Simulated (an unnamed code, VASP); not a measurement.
## SrLi2SnS4 in VASP and in the unnamed code

```xyz
8
Lattice="-3.2851 3.2851 3.8594 3.2851 -3.2851 3.8594 3.2851 3.2851 -3.8594" Properties=species:S:1:pos:R:3 pbc="T T T"
Li    3.2851    0.0000    1.9297
Li    0.0000    3.2851    1.9297
Sr    0.0000    0.0000    3.8594
Sn    0.0000    0.0000    0.0000
S     1.3795    1.3795   -1.3670
S    -1.9056    1.9056    5.2264
S     1.9056    1.9056    2.4924
S     1.9056   -1.9056    5.2264
```

Alike in both runs: functional LDA; k mesh 6 × 6 × 6; occupations fermi-dirac, width 0.02 eV; no spin polarisation.

The unnamed code relaxed the structure, and its values are those at the end. VASP's run is a single point on that final structure, the one shown.

```csv
,VASP,unnamed code
version,VASP 6.6.1,unnamed code
potentials or method,"VASP PAW LDA potentials, release 64 (Li_sv, Sr_sv, Sn_d, S)",PAW plane waves
plane-wave cutoff (eV),520,420
valence electrons in the cell,54,54
```

VASP gave:

```
gap on the k mesh at the Fermi level (eV) : 2.34
rms of the force components (eV/Å)        : 0.005
```

Problem. Estimate the unnamed code's values.

Solution. gap on the k mesh at the Fermi level (eV): 2.32; rms of the force components (eV/Å): 0.001.

The unnamed code warns that its potentials were made for another functional, while VASP's fit it. LDA's correlation is that of Perdew and Zunger in VASP and of Perdew and Wang (1992) in the unnamed code.

Noted on VASP's run: the cutoff is under 1.25 times that of the potentials, so the pressure is a little rough.

How long it took:

|  | VASP | unnamed code |
| --- | --- | --- |
| wall time | not given | 35 s |
| run on | 1 core | 2 threads |
| processor | AMD EPYC 9R45 (Zen 5) | Intel Xeon Platinum 8488C (Sapphire Rapids) |
| launch command | `mpirun -np 1 vasp_std > vasp.out` | `dft run input.yaml --threads 2 --pin off --max-ram 5632MiB --backend cpu --events-out ev --progress --plain --runs-dir out` |

Each time is that of a single run on a host shared with other jobs, which can slow it. The unnamed code's time covers its whole relaxation, of 5 steps. The unnamed code was a development build.
